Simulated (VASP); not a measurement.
I:

```xyz
4
Lattice="3.6350 -2.3950 0.0000 3.6350 2.3950 0.0000 0.0000 0.0000 9.7934" Properties=species:S:1:pos:R:3 pbc="T T T"
I     3.6350   -0.7152    3.7646
I     3.6350    1.6799    1.1321
I     3.6350    0.7152    6.0288
I     3.6350   -1.6799    8.6613
```

| Item | Value |
| --- | --- |
| Program | VASP 6.6.1 |
| Task | relaxation of cell and atoms |
| Functional | LDA |
| Potentials or basis | VASP PAW LDA potentials, release 64 (I) |
| Cutoff | 600 eV |
| k mesh | 7 × 7 × 3 |
| Occupations | fermi-dirac, width 0.05 eV |
| Spin | no spin polarisation |

At the start: pressure -0.9 GPa; volume 42.63 Å³/atom.

Problem. Where does the relaxation end?

Solution. Over 21 steps the energy falls by 75.7 meV/atom and the volume is 36.80 Å³/atom (-13.7 %); space group Cmce (No. 64, to 0.1 Å) before and after.

The path:
| step | energy change (eV) | largest force (eV/Å) | pressure (GPa) | volume (Å³) |
| --- | --- | --- | --- | --- |
| 1 | 0.0000 | 0.7267 | -0.90 | 170.52 |
| 2 | -0.1226 | 0.4134 | -1.17 | 164.69 |
| 3 | -0.2399 | 0.3987 | -0.45 | 149.30 |
| 4 | -0.2471 | 0.1945 | -0.84 | 152.96 |
| 5 | -0.2402 | 0.3115 | 1.47 | 144.95 |
| 6 | -0.2621 | 0.1989 | 0.12 | 149.24 |
| 7 | -0.2742 | 0.1652 | 0.15 | 148.51 |
| 8 | -0.2931 | 0.1467 | 0.29 | 146.27 |
| 9 | -0.2928 | 0.0602 | -0.62 | 148.64 |
| 10 | -0.2965 | 0.0415 | -0.17 | 147.41 |
| 11 | -0.3012 | 0.0387 | -0.05 | 147.39 |
| 12 | -0.3016 | 0.0546 | -0.01 | 147.38 |
| 13 | -0.3022 | 0.0260 | 0.09 | 147.30 |
| 14 | -0.3022 | 0.0267 | 0.10 | 147.30 |
| 15 | -0.3025 | 0.0154 | -0.06 | 147.78 |
| 16 | -0.3025 | 0.0159 | -0.03 | 147.68 |
| 17 | -0.3026 | 0.0115 | -0.03 | 147.60 |
| 18 | -0.3028 | 0.0040 | -0.03 | 147.36 |
| 19 | -0.3028 | 0.0080 | -0.03 | 147.28 |
| 20 | -0.3027 | 0.0082 | 0.07 | 146.96 |
| 21 | -0.3028 | 0.0043 | 0.01 | 147.18 |

Final structure:
```cif
data_structure
_symmetry_space_group_name_H-M 'P 1'
_symmetry_Int_Tables_number 1
_cell_length_a 4.1770
_cell_length_b 4.1770
_cell_length_c 9.5228
_cell_angle_alpha 90.000
_cell_angle_beta 90.000
_cell_angle_gamma 62.358
_cell_volume 147.18
loop_
_atom_site_label
_atom_site_type_symbol
_atom_site_fract_x
_atom_site_fract_y
_atom_site_fract_z
_atom_site_occupancy
I1 I 0.67923 0.32077 0.37695 1
I2 I 0.17923 0.82077 0.12305 1
I3 I 0.32077 0.67923 0.62305 1
I4 I 0.82077 0.17923 0.87695 1
```

Time and hardware: the LDA cell relaxation behind this (4 atoms in its input) took 8 min on one MPI rank of Intel Xeon 6975P-C (Granite Rapids). Launch command: `mpirun -np 1 vasp_std > vasp.out`. The host was shared, so the time is rough.
